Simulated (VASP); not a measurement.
# RbBe2Te5 (P1) in VASP: single point with PBE

Aim: the single point of RbBe2Te5 with PBE.

Program: VASP 6.6.1. These are calculated values, not measurements. Logs are shortened: lines on timing, memory, paths and dates and some standing lists are left out, and cuts for length are marked.

## Step 1: The cell of the first run

The typed cell holds 8 atoms: a = 5.854 Å, b = 5.894 Å, c = 7.768 Å, α = 88.97°, β = 89.30°, γ = 60.89°.

## Step 2: Single point, PBE

The input, INCAR:

```
ALGO = Normal
EDIFF = 1E-6
ENCUT = 600
GGA = PE
GGA_COMPAT = F
ISIF = 2
ISMEAR = -1
LASPH = T
LCHARG = T
LELF = T
LREAL = F
LVHAR = T
LWAVE = F
NBANDS = 32
NELM = 120
PREC = Accurate
SIGMA = 0.1
```

The input, KPOINTS:

```
Automatic mesh
0
Gamma
  4 4 3
  0.5 0.5 0.5
```

The input, POSCAR:

```
RbBe2Te5
1.0
    5.0409150000      2.9762950000      0.0000000000
    5.0876740000     -2.9762950000      0.0000000000
    0.1355680000     -0.0436750000     -7.7664820000
Te Be Rb
5 2 1
Direct
    0.3230000000      0.3150000000      0.2000000000
    0.5840000000      0.9160000000      0.4750000000
    0.6610000000      0.6730000000      0.8250000000
    0.0340000000      0.3660000000      0.5330000000
    0.4700000000      0.4800000000      0.5300000000
    0.6950000000      0.6050000000      0.5870000000
    0.3600000000      0.2600000000      0.4370000000
    0.0000000000      0.0000000000      0.0000000000
```

Potentials or basis: VASP PAW PBE potentials, release 64 (Te, Be, Rb_sv).

Command:

```bash
$ cat potpaw_PBE.64/Te/POTCAR potpaw_PBE.64/Be/POTCAR potpaw_PBE.64/Rb_sv/POTCAR > POTCAR
$ mpirun -np 1 vasp_std > vasp.out
```

OUTCAR:

```text
EDIFF = 1E-6
   ENCUT = 600
   GGA = PE
   ISIF = 2
   ISMEAR = -1
   LASPH = T
   LREAL = F
   NELM = 120
   PREC = Accurate

 ion  position               nearest neighbor table
   1  0.323  0.315  0.200-   7 1.86   2 2.97   4 3.01   5 3.04   8 3.61   8 3.79   8 3.84
   2  0.584  0.916  0.475-   7 1.82   6 1.83   1 2.97   5 2.98   3 2.98   4 3.05   4 3.05   5 3.09
                             8 4.55
   3  0.661  0.673  0.825-   6 1.89   2 2.98   5 3.03   4 3.06   8 3.64   8 3.66   8 3.71
   4  0.034  0.366  0.533-   6 1.84   7 1.85   5 2.94   1 3.01   5 3.03   2 3.05   2 3.05   3 3.06
                             8 4.24
   5  0.470  0.480  0.530-   6 1.86   7 1.86   4 2.94   2 2.98   3 3.03   4 3.03   1 3.04   2 3.09
                             8 4.72   8 4.72
   6  0.695  0.605  0.587-   2 1.83   4 1.84   5 1.86   3 1.89
   7  0.360  0.260  0.437-   2 1.82   4 1.85   1 1.86   5 1.86
   8  0.000  0.000  0.000-   1 3.61   3 3.64   3 3.66   3 3.71   1 3.79   1 3.84   4 4.24   2 4.55
                             5 4.72   5 4.72

  LATTYP: Found a triclinic cell.
 ALAT       =     5.8942988266
 B/A-ratio  =     2.1472016582
 C/A-ratio  =     1.0099205730
 COS(alpha) =     0.0027513260
 COS(beta)  =     0.5117091812
 COS(gamma) =     0.6797780329

  Lattice vectors:

 A1 = (   5.0876740000,  -2.9762950000,   0.0000000000)
 A2 = (   9.9930210000,   0.0436750000,   7.7664820000)
 A3 = (   0.0467590000,  -5.9525900000,   0.0000000000)

Analysis of symmetry for initial positions (statically):
=====================================================================
 Subroutine PRICEL returns:
 Original cell was already a primitive cell.

 Routine SETGRP: Setting up the symmetry group for a
 triclinic supercell.

 Subroutine GETGRP returns: Found  1 space group operations
 (whereof  1 operations were pure point group operations)
 out of a pool of  2 trial point group operations.

The static configuration has the point symmetry C_1 .

Analysis of symmetry for dynamics (positions and initial velocities):
=====================================================================
 Subroutine PRICEL returns:
 Original cell was already a primitive cell.

 Routine SETGRP: Setting up the symmetry group for a
 triclinic supercell.

[... 114 lines left out ...]
   NELM   =    120;   NELMIN=  2; NELMDL= -5     # of ELM steps
   EDIFF  = 0.1E-05   stopping-criterion for ELM
   LREAL  =      F    real-space projection
   EDIFFG = 0.1E-04   stopping-criterion for IOM
   NSW    =      0    number of steps for IOM
   IBRION =     -1    ionic relax: 0-MD 1-quasi-New 2-CG
   NFREE  =      0    steps in history (QN), initial steepest desc. (CG)
   ISIF   =      2    stress and relaxation
   ISYM   =      2    0-nonsym 1-usesym 2-fastsym
   POTIM  = 0.5000    time-step for ionic-motion
   TEBEG  =    0.0;   TEEND  =   0.0 temperature during run
   PSTRESS=    0.0 pullay stress
   NELECT =      43.0000    total number of electrons
   NUPDOWN=      -1.0000    fix difference up-down
   EMIN   =  10.00;   EMAX   =-10.00  energy-range for DOS
   EFERMI =   0.00;   METHOD = LEGACY
   ISMEAR =    -1;   SIGMA  =   0.10  broadening in eV -4-tet -1-fermi 0-gaus
   EFERMI_NEDOS =   21; number of points for ismear=-14 and -15
   IALGO  =     38    algorithm
   IMIX   =      4    mixing-type and parameters
     AMIX     =   0.40;   BMIX     =  1.00
     AMIX_MAG =   1.60;   BMIX_MAG =  1.00
  volume/ion in A,a.u.               =      29.27       197.49
  Fermi-wavevector in a.u.,A,eV,Ry     =   0.930568  1.758518 11.782046  0.865956
  Thomas-Fermi vector in A             =   2.056969
   LORBIT       =      0    0 simple, 1 ext, 2 COOP (PROOUT), +10 PAW based schemes
   GGA     = PE    functional components
   LHFCALC =     F    Hartree Fock is set to
   AEXX    =    0.0000 exact exchange contribution
   IVDW    =     0    specifies the selected vdW correction
   LEPSILON=     F    determine dielectric tensor
   LRPA    =     F    only Hartree local field effects (RPA)
 non-spin polarized calculation
  energy-cutoff  :      600.00
  volume of cell :      234.13
 maximum number of plane-waves:      7832
   NGX = 23   NGY = 23   NGZ = 31

 number of electron      42.9999999 magnetization

 Free energy of the ion-electron system (eV)
  ---------------------------------------------------
  ext. energy  EPLUGINS =         0.00000000
  ---------------------------------------------------
  free energy    TOTEN  =        -6.92584742 eV

  energy without entropy =       -6.71315698  energy(sigma->0) =       -6.81950220

 E-fermi :   4.8439     XC(G=0):  -8.3049

 val. band max:        4.8397907106   @ k =  -0.3750   0.1250   0.1667
 cond. band min:       4.8650636701   @ k =   0.1250   0.1250   0.1667
 fundamental gap:      0.0252729596
 Fermi energy:         4.8439299565

 k-point     1 :       0.1250    0.1250    0.1667
  band No.  band energies     occupation
      1     -22.3336      2.00000
      2     -10.5525      2.00000
      3      -7.8416      2.00000
      4      -7.3339      2.00000
      5      -6.9852      2.00000
      6      -6.5725      2.00000
[... 829 lines left out ...]
     31      10.2043      0.00000
     32      10.4427      0.00000

------------------------ aborting loop because EDIFF is reached ----------------------------------------

  FORCE on cell =-STRESS in cart. coord.  units (eV):
  Direction    XX          YY          ZZ          XY          YZ          ZX
  --------------------------------------------------------------------------------------
  -------------------------------------------------------------------------------------
  Total       55.5714923     62.0687607     52.5743579     -1.6119254      1.1772758     -0.5709320
  in kB      380.2886625    424.7509832    359.7785742    -11.0307809      8.0563721     -3.9070206
  external PRESSURE =     388.2727400 kB  Pullay stress =       0.0000000 kB

 VOLUME and BASIS-vectors are now :
 -----------------------------------------------------------------------------
  energy-cutoff  :      600.00
  volume of cell :      234.13
      direct lattice vectors                 reciprocal lattice vectors
     5.040915000  2.976295000  0.000000000     0.098730435  0.168769651  0.000774311
     5.087674000 -2.976295000  0.000000000     0.098730435 -0.167218549  0.002663749
     0.135568000 -0.043675000 -7.766482000     0.000000000  0.000000000 -0.128758426

 POSITION                                       TOTAL-FORCE (eV/Angst)
 -----------------------------------------------------------------------------------
      3.25795      0.01508     -1.55330         0.399641     -1.545459     11.099395
      7.66860     -1.00888     -3.68908         3.448401      3.110256      3.361693
      6.86789     -0.07175     -6.40735         1.447085     -1.804846     -9.755557
      2.10574     -1.01141     -4.13953        -4.403201      3.057528     -2.247982
      4.88316     -0.05291     -4.11624        -1.160545     -3.523098     -1.170483
      6.66106      0.24223     -4.55892        -0.474006      0.865864     -0.728599
      3.19677      0.27854     -3.39395         0.866085     -0.175001     -0.526279
      0.00000      0.00000      0.00000        -0.123461      0.014755     -0.032189
 -----------------------------------------------------------------------------------
    total drift:                               -0.000164      0.000599     -0.000040

  FREE ENERGIE OF THE ION-ELECTRON SYSTEM (eV)
  ---------------------------------------------------
  free  energy   TOTEN  =        -6.9258474152 eV

  energy  without entropy=       -6.7131569801  energy(sigma->0) =       -6.81950220
```

stdout:

```text
POSCAR found type information on POSCAR TeBeRb
 POSCAR found :  3 types and       8 ions
 scaLAPACK will be used
 LDA part: xc-table for (Slater+PW92), standard interpolation
 POSCAR, INCAR and KPOINTS ok, starting setup
 FFT: planning ... GRIDC
 FFT: planning ... GRID_SOFT
 FFT: planning ... GRID
 WAVECAR not read
 entering main loop
```

Run time: 2.5 min. Hardware: 1 thread of Intel Xeon Platinum 8488C (Sapphire Rapids), shared host; peak memory 0.48 GiB.

What came out:

```yaml
Free_energy: -6.9258 eV
Pressure: 38.8 GPa
Largest_force: 11.214 eV/Å
Band_gap_on_the_k_mesh: zero (an odd number of electrons rules out a gap without spin polarisation)
```

Forces in eV/Å, atoms in the order of the input:
```
Te   0.400 -1.545 11.099
Te   3.448  3.110  3.362
Te   1.447 -1.805 -9.756
Te  -4.403  3.058 -2.248
Te  -1.161 -3.523 -1.170
Be  -0.474  0.866 -0.729
Be   0.866 -0.175 -0.526
Rb  -0.123  0.015 -0.032
```

Stress tensor (GPa, compression positive):
```
38.03 -1.10 -0.39
-1.10 42.48  0.81
-0.39  0.81 35.98
```

Caveat: the stress differs along the axes, from 36 to 42 GPa; spin-orbit coupling is left out, which moves the levels of the heavy elements; an odd number of electrons without spin polarisation forces a metal; a magnetic or distorted state may lie lower.

The gap in the log of VASP goes by the Fermi energy; the results here count the filled bands.